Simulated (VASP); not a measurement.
A run of VASP 6.6.1 is set up as follows.

Contents of INCAR:

```
SYSTEM = ZrSi2
ALGO     = Normal         ! electronic algorithm
EDIFF    = 1E-6           ! SCF threshold, eV
ENCUT    = 520            ! plane-wave cutoff, eV
GGA      = PS             ! functional
ISIF     = 2              ! what is computed and relaxed
ISMEAR   = 0              ! smearing method
LASPH    = .TRUE.         ! aspherical terms in the spheres
LCHARG   = .FALSE.        ! write CHGCAR
LREAL    = .FALSE.        ! projectors in reciprocal space
LWAVE    = .FALSE.        ! write WAVECAR
NBANDS   = 29             ! bands
NELM     = 60             ! most SCF steps
PREC     = Accurate       ! precision mode
SIGMA    = 0.15           ! smearing width, eV
```

File KPOINTS:

```
k-points
0
G
  14 14 14
  0 0 0
```

Contents of POSCAR:

```
ZrSi2
1.0
    1.8095723370     -7.1737008423      0.0000000000
    1.8095723370      7.1737008423      0.0000000000
    0.0000000000      0.0000000000      3.5470626083
Zr Si
2 4
Direct
    0.8952826020      0.1047173980      0.7500000000
    0.1047173980      0.8952826020      0.2500000000
    0.5539585034      0.4460414966      0.7500000000
    0.4460414966      0.5539585034      0.2500000000
    0.2502317899      0.7497682101      0.7500000000
    0.7497682101      0.2502317899      0.2500000000
```

Potentials or basis: VASP PAW PBE potentials, release 64 (Zr_sv, Si).

Command:

```bash
$ cat potpaw_PBE.64/Zr_sv/POTCAR potpaw_PBE.64/Si/POTCAR > POTCAR
$ mpirun -np 1 vasp_std > vasp.out
```

Task: What does it give for the largest force?

Result: 0.172 eV/Å.

Task: Estimate the band gap on the k mesh.

Result: Zero (bands 20 and 21 overlap by 1.17 eV).

Task: Estimate the pressure.

Result: 10.2 GPa.

Forces on the atoms (eV/Å):
```
Zr   0.000 -0.103  0.000
Zr   0.000  0.103  0.000
Si   0.000 -0.172  0.000
Si   0.000  0.172  0.000
Si   0.000 -0.064  0.000
Si   0.000  0.064  0.000
```

Caveat: the cell differs from its parent crystal (strain -0.015 along x and y, -0.030 along z); the stress differs along the axes, from 8 to 14 GPa; the PAW data sets were made with another functional, which shifts forces and pressure a little.

Run time: the PBEsol single point behind this (6 atoms in its input) took 49 min of wall time on one MPI rank of Intel Xeon 8259CL. The host was shared with other jobs.
